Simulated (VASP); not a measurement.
Wanted: the native input for a VASP 6.6.1 run.

```yaml
Task: relaxation of cell and atoms
Functional: PBE
Potentials_or_basis: VASP PAW PBE potentials, release 64 (La, Zr_sv, O)
Cutoff: 600 eV
k_mesh: 12 × 12 × 4
Occupations: gaussian, width 0.1 eV
Spin: no spin polarisation
Dipole_correction: no
Further_INCAR_settings: ALGO = Normal; EDIFF = 1e-06; IBRION = 2; EDIFFG = -0.01; NSW = 100; ISIF = 3
```

The structure of La2ZrO3 lies in POSCAR:

```
La2ZrO3
1.0
    3.3251020261      0.0000000000      0.0000000000
    0.0000000000      3.3251020261      0.0000000000
    0.0000000000      0.0000000000      9.7558062441
La Zr O
2 1 3
Direct
    0.5000000000      0.0000000000      0.6613384535
    0.0000000000      0.5000000000      0.3386615465
    0.5000000000      0.5000000000      0.0000000000
    0.5000000000      0.0000000000      0.4026928948
    0.0000000000      0.5000000000      0.5973071052
    0.0000000000      0.0000000000      0.0000000000
```

The cell was generated, and may not be a known phase.

These files were run (other wordings do the same):

INCAR

```
SYSTEM = La2ZrO3
PREC     = Accurate       ! precision mode
ENCUT    = 600            ! plane-wave cutoff, eV
EDIFF    = 1E-6           ! SCF threshold, eV
ISMEAR   = 0              ! smearing method
SIGMA    = 0.1            ! smearing width, eV
LREAL    = .False.        ! projectors in reciprocal space
LASPH    = .True.         ! aspherical terms in the spheres
NELM     = 60             ! most SCF steps
ALGO     = Normal         ! electronic algorithm
ISIF     = 3              ! what is computed and relaxed
LWAVE    = .False.        ! write WAVECAR
LCHARG   = .False.        ! write CHGCAR
GGA      = PE             ! functional
IBRION   = 2              ! ionic algorithm
NSW      = 100            ! ionic steps
EDIFFG   = -0.01          ! ionic threshold
```

KPOINTS

```
regular mesh
0
Gamma
  12 12 4
  0 0 0
```

Potentials or basis: VASP PAW PBE potentials, release 64 (La, Zr_sv, O).

The run is started by

```sh
$ cat potpaw_PBE.64/La/POTCAR potpaw_PBE.64/Zr_sv/POTCAR potpaw_PBE.64/O/POTCAR > POTCAR
$ mpirun -np 1 vasp_std > vasp.out
```

Results of the run:

* Relaxed volume: 17.89 Å³/atom
* Relaxed cell: a = 3.325 Å, b = 3.325 Å, c = 9.715 Å, α = 90.00°, β = 90.00°, γ = 90.00°
* Space group after relaxing (to 0.1 Å): P-4m2 (No. 115)
* Energy gained by relaxing: 0.1 meV/atom
* Ionic steps: 8
* Pressure after relaxing: 0.0 GPa
* Largest force after relaxing: 0.007 eV/Å
* Band gap on the k mesh: zero (bands 26 and 27 overlap by 2.12 eV)

Caveat: spin-orbit coupling is left out, which moves the levels of the heavy elements.

Run time: 22 min on 1 thread of Intel(R) Xeon(R) Platinum 8375C CPU @ 2.90GHz (Ice Lake), on a shared host, peak memory 0.52 GiB.
